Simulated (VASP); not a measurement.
## ZrSnSe4 (an interface model): single point with revPBE+D3(BJ)

The system is ZrSnSe4 (an interface model).

```
Se Sn Zr
1.0
     3.77678    0.00000    0.00000
    -1.88839    3.27078    0.00000
     0.00000    0.00000   24.54000
Se Sn Zr
4 1 1
Cartesian
  0.0000 2.1805 7.6330
  1.8884 1.0903 10.8613
  0.0000 0.0000 13.7197
  0.0000 2.1805 16.8865
  0.0000 0.0000 9.2477
  1.8884 1.0903 15.3018
```

```yaml
Program: VASP 6.6.1
Task: single point
Functional: revPBE
Dispersion: D3(BJ)
Potentials_or_basis: VASP PAW PBE potentials, release 64 (Se, Sn_d, Zr_sv)
Cutoff: 400 eV
k_mesh: 12 × 12 × 1
Occupations: gaussian, width 0.04 eV
Spin: no spin polarisation
Dipole_correction: yes
Further_INCAR_settings: ALGO = Normal; EDIFF = 1e-06; NBANDS = 34; NELMDL = -8
```

- Largest force: 0.016 eV/Å
- Band gap on the k mesh: 0.36 eV (least direct gap 0.91 eV)
- Dispersion energy per atom: -0.623 eV

Forces on the atoms (eV/Å):
```
Se   0.000  0.000 -0.014
Se   0.000  0.000  0.013
Se   0.000  0.000 -0.016
Se   0.000  0.000  0.016
Sn   0.000  0.000  0.000
Zr   0.000  0.000  0.001
```

Levels at points of the mesh, in eV from the valence-band top:
```
           k point  band 22  band 23  band 24  band 25  band 26  band 27  band 28  band 29
(0.00, 0.00, 0.00)    -0.25    -0.25     0.00     0.00     1.16     1.16     1.55     2.02
(0.50, 0.00, 0.00)    -1.60    -1.10    -0.92    -0.54     0.36     0.75     2.67     3.04
```

It took 8.1 min on 1 thread of Intel Xeon 8259CL, with other jobs on the host, peak memory 0.42 GiB.

Caveat: the PAW data sets were made with another functional, which shifts forces and pressure a little; spin-orbit coupling is left out, which moves the levels of the heavy elements.
